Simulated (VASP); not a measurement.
Set up this calculation in VASP 6.6.1, as the native input.

```yaml
Task: single point
Functional: PBE
Potentials_or_basis: VASP PAW PBE potentials, release 64 (Al, N, C)
Cutoff: 520 eV
k_mesh: 2 × 2 × 2, shifted
Occupations: fermi-dirac, width 0.01 eV
Spin: no spin polarisation
Dipole_correction: no
Further_INCAR_settings: LREAL = Auto; ALGO = Normal; EDIFF = 1e-06; NBANDS = 88; ISYM = -1
```

The structure of Al16CN16 (a cell with a defect) lies in POSCAR:

```
Al16CN16
1.0
    6.2595139100      0.0000000600      0.0000000000
   -3.1297570100      5.4208980300      0.0000000000
    0.0000000000      0.0000000000     10.0348065900
Al N C
16 16 1
Direct
    0.3398647100      0.1640901600      0.2436622000
    0.2030708300      0.3504506800      0.5101852900
    0.3338102600      0.1551237600      0.7538398200
    0.1713851300      0.3280622700      0.9891572700
    0.3402838700      0.6602017200      0.2422015000
    0.1709466900      0.8242656600      0.4962474000
    0.3407746300      0.6651403800      0.7510140600
    0.1710291100      0.8273103000      1.0000137500
    0.8400269600      0.1632902700      0.2183359100
    0.6608281200      0.3505434000      0.5120492200
    0.8381544200      0.1630113000      0.7291791800
    0.6701074100      0.3281307400      0.9894421200
    0.8357614200      0.6605760600      0.2427307300
    0.6619299400      0.8006786500      0.4988223800
    0.8412169200      0.6649121600      0.7517512600
    0.6712435100      0.8279522700      0.9900748400
    0.3378261800      0.1649872200      0.4373821300
    0.1795317700      0.3299017700      0.1783004300
    0.3327580000      0.1562650300      0.9391798900
    0.1893277600      0.3347638600      0.6972222900
    0.3362426800      0.6591020500      0.4328552100
    0.1730819600      0.8272740300      0.1890188800
    0.3355262300      0.6649086000      0.9368642900
    0.1725484700      0.8256256600      0.6856904500
    0.8622717000      0.2195625100      0.5235748800
    0.6693376900      0.3295197600      0.1790780500
    0.8360083700      0.1624245600      0.9303506100
    0.6607090500      0.3338220600      0.6988429900
    0.8391919700      0.6562423000      0.4336216200
    0.6694345000      0.8206543600      0.1765990300
    0.8412945500      0.6654207600      0.9375964100
    0.6688296600      0.8162411200      0.6883588800
   -0.1842712700      0.1042639300      0.4054080400
```

These files were run (other wordings do the same):

INCAR

```
SYSTEM = Al16CN16
PREC = Accurate
ENCUT = 520
EDIFF = 1E-6
ISMEAR = -1
SIGMA = 0.01
LREAL = Auto
LASPH = .True.
NELM = 120
ALGO = Normal
ISIF = 2
LWAVE = .False.
LCHARG = .True.
GGA = PE
LELF = .True.
LVHAR = .True.
NBANDS = 88
GGA_COMPAT = .False.
ISYM = -1
```

KPOINTS

```
explicit points
4
Reciprocal
  0.25000000   0.25000000   0.25000000 2
  0.25000000   0.25000000   0.75000000 2
  0.25000000   0.75000000   0.25000000 2
  0.25000000   0.75000000   0.75000000 2
```

Potentials or basis: VASP PAW PBE potentials, release 64 (Al, N, C).

Command:

```sh
$ cat potpaw_PBE.64/Al/POTCAR potpaw_PBE.64/N/POTCAR potpaw_PBE.64/C/POTCAR > POTCAR
$ mpirun -np 1 vasp_std > vasp.out
```

Results of the run:

```yaml
Pressure: 7.4 GPa
Largest_force: 0.610 eV/Å
Band_gap_on_the_k_mesh: 0.21 eV
```

Run time: 4.4 min on 1 thread of Intel(R) Xeon(R) Platinum 8488C (Sapphire Rapids), on a shared host, peak memory 0.45 GiB.
